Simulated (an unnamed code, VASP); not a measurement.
WC: VASP beside the unnamed code

```
W C
1.0
     2.92291    0.00000    0.00000
    -1.46145    2.53131    0.00000
     0.00000    0.00000    2.84602
W C
1 1
Direct
  0.00000 0.00000 0.00000
  0.66667 0.33333 0.50000
```

Alike in both runs: functional PBE; k mesh 18 × 18 × 14; occupations fermi-dirac, width 0.15 eV; no spin polarisation.

The unnamed code relaxed the structure, and its values are those at the end. VASP's run is a single point on that final structure, the one shown.

|  | VASP | unnamed code |
| --- | --- | --- |
| version | VASP 6.6.1 | unnamed code |
| potentials or method | VASP PAW PBE potentials, release 64 (W_sv, C_h) | scalar-relativistic, plane waves, PAW |
| plane-wave cutoff (eV) | 1300 | 420 |
| valence electrons in the cell | 18 | 18 |

```tsv
	VASP	unnamed code	unnamed code less VASP
gap on the k mesh at the Fermi level (eV)	none	none	-
pressure (GPa)	1.0	0.0	-0.96
```

A gap of «none» marks a metal or a gap that the smearing closes.

Neither program's run includes spin-orbit coupling.

How long it took:

- unnamed code: 12 s of wall time on 4 threads of an Intel Xeon Platinum 8488C (Sapphire Rapids), started by `dft run input.yaml --threads 4 --pin off --max-ram 10240MiB --backend cpu --events-out ev --progress --plain --runs-dir out`.

Each run was timed once on a host shared with other jobs, which can slow it. The unnamed code's time covers its whole relaxation, of 4 steps. The unnamed code was a development build. These times show the scale of the cost.
